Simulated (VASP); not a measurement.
# ZnSe (P1) in VASP: single point with PBEsol

Aim: the single point of ZnSe with PBEsol.

Program: VASP 6.6.1. These are calculated values, not measurements. Logs are shortened: lines on timing, memory, paths and dates and some standing lists are left out, and cuts for length are marked.

**1. The cell of the first run**

The typed cell holds 16 atoms: a = 8.015 Å, b = 8.015 Å, c = 8.015 Å, α = 60.00°, β = 60.00°, γ = 60.00°.

**2. Single point, PBEsol**

INCAR

```
SYSTEM = ZnSe
ALGO = Normal ; EDIFF = 1E-6
ENCUT = 520 ; GGA = PS
ISIF = 2 ; ISMEAR = -1
LASPH = .TRUE. ; LCHARG = .FALSE.
LREAL = Auto ; LWAVE = .FALSE.
NBANDS = 86 ; NELM = 60
PREC = Accurate ; SIGMA = 0.02
```

KPOINTS

```
Automatic mesh
0
Gamma
  2 2 2
  0.5 0.5 0.5
```

POSCAR

```
ZnSe
1.0
   -5.6676000000     -5.6676000000      0.0000000000
    0.0000000000     -5.6676000000      5.6676000000
   -5.6676000000      0.0000000000      5.6676000000
Zn Se
8 8
Direct
    0.4983324511     -0.0068589879      0.0035254782
    0.0037534406      0.0064125909     -0.0153054203
    0.5045606606      0.4857152940     -0.0129658056
    0.0055416755      0.4991562566      0.0010858212
    0.5019486202     -0.0050843391      0.5181575976
   -0.0088098137     -0.0082901934      0.4949351577
    0.5162259157      0.5067425365      0.4969459736
    0.0043709860      0.5002560167      0.4934536665
    0.3671632613      0.3675062637      0.3878018032
    0.8843273167      0.3733930588      0.3731721540
    0.3803903769      0.8634830440      0.3818287282
    0.8647392194      0.8880273837      0.3827463124
    0.3693288164      0.3720419578      0.8665128097
    0.8740330122      0.3871729656      0.8684920425
    0.3719003635      0.8740180147      0.8856760357
    0.8698930764      0.8735337709      0.8815357471
```

Potentials or basis: VASP PAW PBE potentials, release 64 (Zn, Se).

On the command line:

```sh
$ cat potpaw_PBE.64/Zn/POTCAR potpaw_PBE.64/Se/POTCAR > POTCAR
$ mpirun -np 1 vasp_std > vasp.out
```

OUTCAR:

```text
SYSTEM = ZnSe
   EDIFF = 1E-6
   ENCUT = 520
   GGA = PS
   ISIF = 2
   ISMEAR = -1
   LASPH = .TRUE.
   LREAL = Auto
   NELM = 60
   PREC = Accurate

 ion  position               nearest neighbor table
   1  0.498  0.993  0.004-  15 2.38  16 2.43  11 2.48  13 2.48
   2  0.004  0.006  0.985-  15 2.41  16 2.42  14 2.49  12 2.61
   3  0.505  0.486  0.987-  13 2.42  14 2.43  15 2.55   9 2.63
   4  0.006  0.499  0.001-  13 2.38  10 2.44  16 2.45  14 2.46
   5  0.502  0.995  0.518-  12 2.38  15 2.41   9 2.44  11 2.55
   6  0.991  0.992  0.495-  12 2.24  10 2.51  16 2.53  11 2.55
[... 8 lines left out ...]
  15  0.372  0.874  0.886-   1 2.38   5 2.41   2 2.41   3 2.55
  16  0.870  0.874  0.882-   2 2.42   1 2.43   4 2.45   6 2.53

  LATTYP: Found a face centered cubic cell.
 ALAT       =    11.3352000000

  Lattice vectors:

 A1 = (  -5.6676000000,  -5.6676000000,   0.0000000000)
 A2 = (   0.0000000000,  -5.6676000000,   5.6676000000)
 A3 = (  -5.6676000000,   0.0000000000,   5.6676000000)

Analysis of symmetry for initial positions (statically):
=====================================================================
 Subroutine PRICEL returns:
 Original cell was already a primitive cell.

 Routine SETGRP: Setting up the symmetry group for a
 face centered cubic supercell.

 Subroutine GETGRP returns: Found  1 space group operations
 (whereof  1 operations were pure point group operations)
 out of a pool of 48 trial point group operations.

The static configuration has the point symmetry C_1 .

Analysis of symmetry for dynamics (positions and initial velocities):
=====================================================================
 Subroutine PRICEL returns:
 Original cell was already a primitive cell.

 Routine SETGRP: Setting up the symmetry group for a
 face centered cubic supercell.

 Subroutine GETGRP returns: Found  1 space group operations
 (whereof  1 operations were pure point group operations)
 out of a pool of 48 trial point group operations.

The dynamic configuration has the point symmetry C_1 .

 Subroutine INISYM returns: Found  1 space group operations
 (whereof  1 operations are pure point group operations),
 and found     1 'primitive' translations

[... 114 lines left out ...]
   LREAL  =      T    real-space projection
   EDIFFG = 0.1E-04   stopping-criterion for IOM
   NSW    =      0    number of steps for IOM
   IBRION =     -1    ionic relax: 0-MD 1-quasi-New 2-CG
   NFREE  =      0    steps in history (QN), initial steepest desc. (CG)
   ISIF   =      2    stress and relaxation
   ISYM   =      2    0-nonsym 1-usesym 2-fastsym
   POTIM  = 0.5000    time-step for ionic-motion
   TEBEG  =    0.0;   TEEND  =   0.0 temperature during run
   PSTRESS=    0.0 pullay stress
   NELECT =     144.0000    total number of electrons
   NUPDOWN=      -1.0000    fix difference up-down
   EMIN   =  10.00;   EMAX   =-10.00  energy-range for DOS
   EFERMI =   0.00;   METHOD = LEGACY
   ISMEAR =    -1;   SIGMA  =   0.02  broadening in eV -4-tet -1-fermi 0-gaus
   EFERMI_NEDOS =   21; number of points for ismear=-14 and -15
   IALGO  =     38    algorithm
   IMIX   =      4    mixing-type and parameters
     AMIX     =   0.40;   BMIX     =  1.00
     AMIX_MAG =   1.60;   BMIX_MAG =  1.00
  volume/ion in A,a.u.               =      22.76       153.57
  Fermi-wavevector in a.u.,A,eV,Ry     =   1.201673  2.270834 19.647073  1.444019
  Thomas-Fermi vector in A             =   2.337476
   LORBIT       =      0    0 simple, 1 ext, 2 COOP (PROOUT), +10 PAW based schemes
   GGA     = PS    functional components
   LHFCALC =     F    Hartree Fock is set to
   AEXX    =    0.0000 exact exchange contribution
   IVDW    =     0    specifies the selected vdW correction
   LEPSILON=     F    determine dielectric tensor
   LRPA    =     F    only Hartree local field effects (RPA)
 non-spin polarized calculation
  energy-cutoff  :      520.00
  volume of cell :      364.11
 maximum number of plane-waves:      9818
   NGX = 29   NGY = 29   NGZ = 29

 number of electron     143.9999995 magnetization

 Free energy of the ion-electron system (eV)
  ---------------------------------------------------
  ext. energy  EPLUGINS =         0.00000000
  ---------------------------------------------------
  free energy    TOTEN  =       -53.65468082 eV

  energy without entropy =      -53.65468082  energy(sigma->0) =      -53.65468082

 E-fermi :   1.8998     XC(G=0):  -9.5254

 val. band max:        1.4078085065   @ k =   0.2500   0.2500   0.2500
 cond. band min:       3.6417474812   @ k =   0.0000   0.0000  -0.2500
 fundamental gap:      2.2339389747
 Fermi energy:         1.8997929157

 k-point     1 :       0.2500    0.2500    0.2500
  band No.  band energies     occupation
      1     -11.7464      2.00000
      2     -11.2340      2.00000
      3     -11.1159      2.00000
      4     -10.9637      2.00000
      5     -10.9330      2.00000
      6     -10.9066      2.00000
[... 1381 lines left out ...]
     83       6.7987      0.00000
     84       6.9378      0.00000
 [bands above 84 left out]

------------------------ aborting loop because EDIFF is reached ----------------------------------------

  FORCE on cell =-STRESS in cart. coord.  units (eV):
  Direction    XX          YY          ZZ          XY          YZ          ZX
  --------------------------------------------------------------------------------------
  -------------------------------------------------------------------------------------
  Total       -0.5094299     -0.5746528     -0.8391015      2.3163366     -0.3830343      0.0768268
  in kB       -2.2416481     -2.5286491     -3.6923045     10.1925930     -1.6854687      0.3380615
  external PRESSURE =      -2.8208672 kB  Pullay stress =       0.0000000 kB

 VOLUME and BASIS-vectors are now :
 -----------------------------------------------------------------------------
  energy-cutoff  :      520.00
  volume of cell :      364.11
      direct lattice vectors                 reciprocal lattice vectors
    -5.667600000 -5.667600000  0.000000000    -0.088220764 -0.088220764 -0.088220764
     0.000000000 -5.667600000  5.667600000     0.088220764 -0.088220764  0.088220764
    -5.667600000  0.000000000  5.667600000    -0.088220764  0.088220764  0.088220764

 POSITION                                       TOTAL-FORCE (eV/Angst)
 -----------------------------------------------------------------------------------
     -2.84433     -8.45308      5.64871        -0.277376     -0.110757      0.356966
     -5.60213     -0.05762      5.61720        -0.025324      0.117190      0.500435
     -8.45376     -5.61249      8.34696        -0.279888      0.146491      0.675135
     -0.03756     -2.86043      2.83517         0.315498      0.171782      0.199090
     -5.78155     -8.48363      8.57549         0.611777      0.219166      0.004289
     -8.42276    -11.23828      8.42571        -1.205190     -0.954837      0.847001
[... 8 lines left out ...]
     -7.12744     -7.06137      9.97324        -0.057812      0.561407     -0.461329
     -9.92640     -9.88105      9.94703         0.124646     -0.301507     -0.209846
 -----------------------------------------------------------------------------------
    total drift:                                0.001908     -0.001976      0.008890

  FREE ENERGIE OF THE ION-ELECTRON SYSTEM (eV)
  ---------------------------------------------------
  free  energy   TOTEN  =       -53.6546808250 eV

  energy  without entropy=      -53.6546808250  energy(sigma->0) =      -53.65468082
```

stdout:

```text
POSCAR found type information on POSCAR ZnSe
 POSCAR found :  2 types and      16 ions
 scaLAPACK will be used
 -----------------------------------------------------------------------------
|                                                                             |
|                                                                             |
|     You enforced a specific xc type in the INCAR file but a different       |
|     I HOPE YOU KNOW WHAT YOU ARE DOING!                                     |
|                                                                             |
 -----------------------------------------------------------------------------

 LDA part: xc-table for (Slater+PW92), standard interpolation
 POSCAR, INCAR and KPOINTS ok, starting setup
 FFT: planning ... GRIDC
 FFT: planning ... GRID_SOFT
 FFT: planning ... GRID
 WAVECAR not read
 entering main loop
```

Run time: 16 min. Hardware: 1 thread of Intel Xeon 6975P-C (Granite Rapids), shared host; peak memory 0.65 GiB.

Results:

* Free energy: -53.6547 eV
* Pressure: -0.3 GPa
* Largest force: 1.871 eV/Å
* Band gap on the k mesh: 2.23 eV (least direct gap 2.24 eV)

Forces in eV/Å, atoms in the order of the input:
```
Zn  -0.277 -0.111  0.357
Zn  -0.025  0.117  0.500
Zn  -0.280  0.146  0.675
Zn   0.315  0.172  0.199
Zn   0.612  0.219  0.004
Zn  -1.205 -0.955  0.847
Zn   0.233  0.627 -0.572
Zn   0.042 -0.142  0.429
Se  -0.024 -0.934 -0.392
Se  -0.019  0.267 -0.217
Se   0.524 -0.401  0.726
Se   0.724  0.555 -1.633
Se  -0.539 -0.148 -0.091
Se  -0.147  0.327 -0.160
Se  -0.058  0.561 -0.461
Se   0.125 -0.302 -0.210
```

Stress tensor (GPa, compression positive):
```
-0.22  1.02  0.03
 1.02 -0.25 -0.17
 0.03 -0.17 -0.37
```

Caveat: the atoms stand as in a frame of molecular dynamics; the PAW data sets were made with another functional, which shifts forces and pressure a little; a shifted mesh leaves out Γ, where band edges can lie. A k mesh can miss the band edges.
